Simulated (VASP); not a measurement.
# K2S (Fm-3m) in VASP: notebook

Aim: see how the results for K2S move with the level of theory and the settings. Levels: HSE06, PBE0. Tasks: single point.

All numbers are computed with VASP 6.6.1; they aren't measurements. Logs are shortened: lines on timing, memory, paths and dates and some standing lists are left out, and cuts for length are marked.

**1. The cell of the first run**

The structure is cubic, space group Fm-3m (No. 225). Conventional cell: a = 7.414 Å, b = 7.414 Å, c = 7.414 Å, α = 90.00°, β = 90.00°, γ = 90.00°. Within 4.2 Å of K (site symmetry -43m) lie 4 S at 3.21 Å and 6 K at 3.71 Å. Within 4.2 Å of S (site symmetry m-3m) lie 8 K at 3.21 Å.

**2. Single point, HSE06**

Input file POSCAR:

```
K2S
1.0
    0.0000000000      3.7069394613      3.7069394613
    3.7069394613      0.0000000000      3.7069394613
    3.7069394613      3.7069394613      0.0000000000
K S
2 1
Direct
    0.2500000000      0.2500000000      0.2500000000
    0.7500000000      0.7500000000      0.7500000000
    0.0000000000      0.0000000000      0.0000000000
```

Input file INCAR.step1:

```
ALGO = Normal ; EDIFF = 1E-5
ENCUT = 400 ; GGA = PE
GGA_COMPAT = F ; ISIF = 2
ISMEAR = 0 ; LASPH = T
LCHARG = F ; LREAL = F
LWAVE = T ; NBANDS = 19
NELM = 120 ; PREC = Accurate
SIGMA = 0.01
```

Input file INCAR.step2:

```
ALGO = Normal ; EDIFF = 1E-6
ENCUT = 400 ; GGA = PE
GGA_COMPAT = F ; HFSCREEN = 0.2079
ISIF = 2 ; ISMEAR = 0
ISTART = 1 ; LASPH = T
LCHARG = F ; LHFCALC = T
LREAL = F ; LWAVE = F
NBANDS = 19 ; NELM = 120
PREC = Accurate ; PRECFOCK = Normal
SIGMA = 0.01
```

Input file KPOINTS:

```
k-points
0
Gamma
  4 4 4
```

Potentials or basis: VASP PAW PBE potentials, release 64 (K_sv, S).

Run with:

```console
$ cat potpaw_PBE.64/K_sv/POTCAR potpaw_PBE.64/S/POTCAR > POTCAR
$ cp INCAR.step1 INCAR
$ mpirun -np 1 vasp_std > vasp.out
$ cp INCAR.step2 INCAR
$ mpirun -np 1 vasp_std > vasp.out
```

OUTCAR:

```text
EDIFF = 1E-6
   ENCUT = 400
   GGA = PE
   HFSCREEN = 0.2079
   ISIF = 2
   ISMEAR = 0
   ISTART = 1
   LASPH = T
   LHFCALC = T
   LREAL = F
   NELM = 120
   PREC = Accurate
   PRECFOCK = Normal

 ion  position               nearest neighbor table
   1  0.250  0.250  0.250-   3 3.21   3 3.21   3 3.21   3 3.21   2 3.71   2 3.71   2 3.71   2 3.71
                             2 3.71   2 3.71
   2  0.750  0.750  0.750-   3 3.21   3 3.21   3 3.21   3 3.21   1 3.71   1 3.71   1 3.71   1 3.71
                             1 3.71   1 3.71
   3  0.000  0.000  0.000-   1 3.21   2 3.21   2 3.21   2 3.21   2 3.21   1 3.21   1 3.21   1 3.21

  LATTYP: Found a face centered cubic cell.
 ALAT       =     7.4138789226

  Lattice vectors:

 A1 = (   0.0000000000,   3.7069394613,   3.7069394613)
 A2 = (   3.7069394613,   0.0000000000,   3.7069394613)
 A3 = (   3.7069394613,   3.7069394613,   0.0000000000)

Analysis of symmetry for initial positions (statically):
=====================================================================
 Subroutine PRICEL returns:
 Original cell was already a primitive cell.

 Routine SETGRP: Setting up the symmetry group for a
 face centered cubic supercell.

 Subroutine GETGRP returns: Found 48 space group operations
 (whereof 48 operations were pure point group operations)
 out of a pool of 48 trial point group operations.

The static configuration has the point symmetry O_h .

Analysis of symmetry for dynamics (positions and initial velocities):
=====================================================================
 Subroutine PRICEL returns:
 Original cell was already a primitive cell.

 Routine SETGRP: Setting up the symmetry group for a
 face centered cubic supercell.

 Subroutine GETGRP returns: Found 48 space group operations
 (whereof 48 operations were pure point group operations)
 out of a pool of 48 trial point group operations.

The dynamic configuration has the point symmetry O_h .

 Subroutine INISYM returns: Found 48 space group operations
 (whereof 48 operations are pure point group operations),
 and found     1 'primitive' translations

----------------------------------------------------------------------------------------

                                     Primitive cell

  volume of cell :     101.8771

  direct lattice vectors                    reciprocal lattice vectors
     0.000000000  3.706939461  3.706939461    -0.134882160  0.134882160  0.134882160
     3.706939461  0.000000000  3.706939461     0.134882160 -0.134882160  0.134882160
     3.706939461  3.706939461  0.000000000     0.134882160  0.134882160 -0.134882160

  length of vectors
     5.242404061  5.242404061  5.242404061     0.233622753  0.233622753  0.233622753

  position of ions in fractional coordinates (direct lattice)
     0.250000000  0.250000000  0.250000000
     0.750000000  0.750000000  0.750000000
     0.000000000  0.000000000  0.000000000

  ion indices of the primitive-cell ions
   primitive index   ion index
                 1           1
                 2           2
                 3           3

----------------------------------------------------------------------------------------

 KPOINTS: k-points

Automatic generation of k-mesh.
 Grid dimensions read from file:
 generate k-points for:    4    4    4

 Generating k-lattice:

  Cartesian coordinates                     Fractional coordinates (reciprocal lattice)
    -0.033720540  0.033720540  0.033720540     0.250000000  0.000000000  0.000000000
     0.033720540 -0.033720540  0.033720540     0.000000000  0.250000000  0.000000000
     0.033720540  0.033720540 -0.033720540     0.000000000  0.000000000  0.250000000

  Length of vectors
     0.058405688  0.058405688  0.058405688

  Shift w.r.t. Gamma in fractional coordinates (k-lattice)
     0.000000000  0.000000000  0.000000000

 Subroutine IBZKPT returns following result:
 ===========================================

 Found      8 irreducible k-points:

 Following reciprocal coordinates:
            Coordinates               Weight
  0.000000  0.000000  0.000000      1.000000
  0.250000  0.000000  0.000000      8.000000
  0.500000  0.000000  0.000000      4.000000
  0.250000  0.250000  0.000000      6.000000
  0.500000  0.250000  0.000000     24.000000
 -0.250000  0.250000  0.000000     12.000000
  0.500000  0.500000  0.000000      3.000000
 -0.250000  0.500000  0.250000      6.000000
   k-points           NKPTS =      8   k-points in BZ     NKDIM =     64   number of bands    NBANDS=     19
   number of dos      NEDOS =    301   number of ions     NIONS =      3
   total plane-waves  NPLWV =  46656
   dimension x,y,z NGX =    36 NGY =   36 NGZ =   36
   dimension x,y,z NGXF=    72 NGYF=   72 NGZF=   72
   ions per type =               2   1
   NGX,Y,Z   is equivalent  to a cutoff of  11.42, 11.42, 11.42 a.u.
   NGXF,Y,Z  is equivalent  to a cutoff of  22.83, 22.83, 22.83 a.u.
 SYSTEM =  unknown system
   PREC   = accura    normal or accurate (medium, high low for compatibility)
   ISTART =      1    job   : 0-new  1-cont  2-samecut
   ICHARG =      0    charge: 1-file 2-atom 10-const
   ISPIN  =      1    spin polarized calculation?
   LNONCOLLINEAR =      F non collinear calculations
   LSORBIT =      F    spin-orbit coupling
   LASPH  =      T    aspherical Exc in radial PAW
   ENCUT  =  400.0 eV  29.40 Ry    5.42 a.u.   8.55  8.55  8.55*2*pi/ulx,y,z
   NELM   =    120;   NELMIN=  2; NELMDL=  0     # of ELM steps
   EDIFF  = 0.1E-05   stopping-criterion for ELM
   LREAL  =      F    real-space projection
   EDIFFG = 0.1E-04   stopping-criterion for IOM
   NSW    =      0    number of steps for IOM
   IBRION =     -1    ionic relax: 0-MD 1-quasi-New 2-CG
   NFREE  =      0    steps in history (QN), initial steepest desc. (CG)
   ISIF   =      2    stress and relaxation
   ISYM   =      3    0-nonsym 1-usesym 2-fastsym
   POTIM  = 0.5000    time-step for ionic-motion
   TEBEG  =    0.0;   TEEND  =   0.0 temperature during run
   PSTRESS=    0.0 pullay stress
   NELECT =      24.0000    total number of electrons
   NUPDOWN=      -1.0000    fix difference up-down
   EMIN   =  10.00;   EMAX   =-10.00  energy-range for DOS
   EFERMI =   0.00;   METHOD = LEGACY
   ISMEAR =     0;   SIGMA  =   0.01  broadening in eV -4-tet -1-fermi 0-gaus
   EFERMI_NEDOS =   21; number of points for ismear=-14 and -15
   IALGO  =     38    algorithm
   IMIX   =      1    mixing-type and parameters
     AMIX     =   0.40;   BMIX     =  1.00
     AMIX_MAG =   1.60;   BMIX_MAG =  1.00
  volume/ion in A,a.u.               =      33.96       229.17
  Fermi-wavevector in a.u.,A,eV,Ry     =   1.011082  1.910668 13.909059  1.022287
  Thomas-Fermi vector in A             =   2.144110
   LORBIT       =      0    0 simple, 1 ext, 2 COOP (PROOUT), +10 PAW based schemes
   GGA     = PE    functional components
   LHFCALC =     T    Hartree Fock is set to
   PRECFOCK=normal    Normal, Fast or Accurate (Low or Medium for compatibility)
   ENCUT4O =  -1.0   cutoff for four orbital integrals eV
   NKREDX  =     1    reduce k-point grid by
   NKREDY  =     1    reduce k-point grid by
   NKREDZ  =     1    reduce k-point grid by
   AEXX    =    0.2500 exact exchange contribution
   HFSCREEN=    0.2079 screening length (either q_TF or 0.3 A-1)
   HFSCREENC=   0.2079 screening length for correlation (either q_TF or 0.3 A-1)
   ENCUTFOCK=  -1.0 apply spherical cutoff to Coloumb kernel
   IVDW    =     0    specifies the selected vdW correction
   LEPSILON=     F    determine dielectric tensor
   LRPA    =     F    only Hartree local field effects (RPA)
 non-spin polarized calculation
 Gauss-broadening in eV      SIGMA  =   0.01
  energy-cutoff  :      400.00
  volume of cell :      101.88
 maximum number of plane-waves:      1868
 NGX is ok and might be reduce to    36
  NGX = 28; NGY = 28; NGZ = 28

 number of electron      23.9999997 magnetization

 Free energy of the ion-electron system (eV)
  ---------------------------------------------------
  ext. energy  EPLUGINS =         0.00000000
  ---------------------------------------------------
  free energy    TOTEN  =       -10.84589468 eV

  energy without entropy =      -10.84589468  energy(sigma->0) =      -10.84589468

 E-fermi :  -0.9697     XC(G=0):  -6.1451

 val. band max:       -1.0532832971   @ k =   0.5000   0.5000   0.0000
 cond. band min:       2.2423925836   @ k =   0.0000   0.0000   0.0000
 fundamental gap:      3.2956758807
 Fermi energy:        -0.9697325213

 k-point     1 :       0.0000    0.0000    0.0000
  band No.  band energies     occupation
      1     -32.6363      2.00000
      2     -32.5526      2.00000
      3     -14.8718      2.00000
      4     -14.8718      2.00000
      5     -14.8718      2.00000
      6     -14.6328      2.00000
[... 11 lines left out ...]
     18       7.6918      0.00000
     19       8.5158      0.00000

 k-point     2 :       0.2500    0.0000    0.0000
  band No.  band energies     occupation
      1     -32.6235      2.00000
      2     -32.5643      2.00000
      3     -14.8655      2.00000
      4     -14.8413      2.00000
      5     -14.8413      2.00000
      6     -14.7221      2.00000
[... 11 lines left out ...]
     18       7.9818      0.00000
     19       7.9818      0.00000

 k-point     3 :       0.5000    0.0000    0.0000
  band No.  band energies     occupation
      1     -32.5934      2.00000
      2     -32.5933      2.00000
      3     -14.8814      2.00000
      4     -14.7815      2.00000
      5     -14.7676      2.00000
      6     -14.7676      2.00000
[... 11 lines left out ...]
     18       7.9091      0.00000
     19       8.0890      0.00000

 k-point     4 :       0.2500    0.2500    0.0000
  band No.  band energies     occupation
      1     -32.6215      2.00000
      2     -32.5658      2.00000
      3     -14.9055      2.00000
      4     -14.9055      2.00000
      5     -14.8778      2.00000
      6     -14.7201      2.00000
[... 11 lines left out ...]
     18       7.6853      0.00000
     19       7.9547      0.00000

 k-point     5 :       0.5000    0.2500    0.0000
  band No.  band energies     occupation
      1     -32.6029      2.00000
      2     -32.5833      2.00000
      3     -15.0168      2.00000
      4     -14.8975      2.00000
      5     -14.8854      2.00000
      6     -14.6553      2.00000
[... 11 lines left out ...]
     18       7.5654      0.00000
     19       8.4185      0.00000

 k-point     6 :      -0.2500    0.2500    0.0000
  band No.  band energies     occupation
      1     -32.6072      2.00000
      2     -32.5794      2.00000
      3     -14.9809      2.00000
      4     -14.8428      2.00000
      5     -14.7870      2.00000
      6     -14.7555      2.00000
[... 11 lines left out ...]
     18       7.4688      0.00000
     19       8.3593      0.00000

 k-point     7 :       0.5000    0.5000    0.0000
  band No.  band energies     occupation
      1     -32.6067      2.00000
      2     -32.5790      2.00000
      3     -15.0995      2.00000
      4     -14.9384      2.00000
      5     -14.9384      2.00000
      6     -14.5946      2.00000
[... 11 lines left out ...]
     18       7.7838      0.00000
     19       8.0080      0.00000

 k-point     8 :      -0.2500    0.5000    0.2500
  band No.  band energies     occupation
      1     -32.5929      2.00000
      2     -32.5929      2.00000
      3     -15.0749      2.00000
      4     -14.9648      2.00000
      5     -14.7698      2.00000
      6     -14.7698      2.00000
[... 11 lines left out ...]
     18       7.5636      0.00000
     19       8.0979      0.00000

------------------------ aborting loop because EDIFF is reached ----------------------------------------

  FORCE on cell =-STRESS in cart. coord.  units (eV):
  Direction    XX          YY          ZZ          XY          YZ          ZX
  --------------------------------------------------------------------------------------
  -------------------------------------------------------------------------------------
  Total        0.0841127      0.0841127      0.0841127      0.0000000      0.0000000     -0.0000000
  in kB        1.3228051      1.3228051      1.3228051      0.0000000      0.0000000     -0.0000000
  external PRESSURE =       1.3228051 kB  Pullay stress =       0.0000000 kB

 VOLUME and BASIS-vectors are now :
 -----------------------------------------------------------------------------
  energy-cutoff  :      400.00
  volume of cell :      101.88
      direct lattice vectors                 reciprocal lattice vectors
     0.000000000  3.706939461  3.706939461    -0.134882160  0.134882160  0.134882160
     3.706939461  0.000000000  3.706939461     0.134882160 -0.134882160  0.134882160
     3.706939461  3.706939461  0.000000000     0.134882160  0.134882160 -0.134882160

 POSITION                                       TOTAL-FORCE (eV/Angst)
 -----------------------------------------------------------------------------------
      1.85347      1.85347      1.85347         0.000000     -0.000000     -0.000000
      5.56041      5.56041      5.56041        -0.000000      0.000000     -0.000000
      0.00000      0.00000      0.00000        -0.000000     -0.000000      0.000000
 -----------------------------------------------------------------------------------
    total drift:                               -0.000001     -0.000001     -0.000001

  FREE ENERGIE OF THE ION-ELECTRON SYSTEM (eV)
  ---------------------------------------------------
  free  energy   TOTEN  =       -10.8458946810 eV

  energy  without entropy=      -10.8458946810  energy(sigma->0) =      -10.84589468
```

It took 23 min on 1 thread of Intel Xeon Platinum 8259CL at 2.50GHz (Skylake/Cascade Lake), shared host; peak memory 0.32 GiB.

Results:

| Item | Value |
| --- | --- |
| Free energy | -10.8459 eV |
| Pressure | 0.1 GPa |
| Band gap on the k mesh | 3.30 eV (least direct gap 3.48 eV) |

Levels at points of the mesh, in eV from the valence-band top:
```
           k point  band 10  band 11  band 12  band 13  band 14  band 15
(0.00, 0.00, 0.00)    -0.18    -0.18    -0.18     3.30     6.70     6.70
(0.50, 0.00, 0.00)    -0.63    -0.06    -0.06     5.71     6.06     6.95
(0.50, 0.50, 0.00)    -0.76     0.00     0.00     4.44     6.44     7.79
```

Caveat: the PAW data sets were made with another functional, which shifts forces and pressure a little. A k mesh can miss the band edges.

**3. Single point, PBE0**

POSCAR is that of step 2.

Input file INCAR.step1:

```
SYSTEM = K2S
PREC = Accurate
ENCUT = 400
EDIFF = 1E-5
ISMEAR = 0
SIGMA = 0.01
LREAL = .FALSE.
LASPH = .TRUE.
NELM = 120
ALGO = Normal
ISIF = 2
LWAVE = .TRUE.
LCHARG = .FALSE.
NBANDS = 19
GGA = PE
GGA_COMPAT = .FALSE.
```

Input file INCAR.step2:

```
SYSTEM = K2S
PREC = Accurate
ENCUT = 400
EDIFF = 1E-6
ISMEAR = 0
SIGMA = 0.01
LREAL = .FALSE.
LASPH = .TRUE.
NELM = 120
ALGO = Normal
ISIF = 2
LWAVE = .FALSE.
LCHARG = .FALSE.
GGA = PE
LHFCALC = .TRUE.
AEXX = 0.25
PRECFOCK = Normal
NBANDS = 19
ISTART = 1
GGA_COMPAT = .FALSE.
```

Input file KPOINTS:

```
regular mesh
0
G
  4 4 4
  0 0 0
```

Potentials or basis: VASP PAW PBE potentials, release 64 (K_sv, S).

Run with:

```console
$ cat potpaw_PBE.64/K_sv/POTCAR potpaw_PBE.64/S/POTCAR > POTCAR
$ cp INCAR.step1 INCAR
$ mpirun -np 1 vasp_std > vasp.out
$ cp INCAR.step2 INCAR
$ mpirun -np 1 vasp_std > vasp.out
```

It took 36 min on 1 thread of Intel Xeon Platinum 8259CL at 2.50GHz (Skylake/Cascade Lake), shared host; peak memory 0.21 GiB.

It converged, with:

- Free energy: -11.7422 eV
- Pressure: 0.1 GPa
- Band gap on the k mesh: 4.01 eV (least direct gap 4.19 eV)

Levels at points of the mesh, in eV from the valence-band top:
```tsv
k point	band 9	band 10	band 11	band 12	band 13	band 14	band 15	band 16
(0.00, 0.00, 0.00)	-10.64	-0.18	-0.18	-0.18	4.01	7.46	7.46	9.52
(0.50, 0.00, 0.00)	-10.41	-0.65	-0.06	-0.06	6.46	6.80	7.71	7.71
(0.50, 0.50, 0.00)	-10.35	-0.77	0.00	0.00	5.17	7.20	8.57	8.77
```

Caveat: the PAW data sets were made with another functional, which shifts forces and pressure a little.
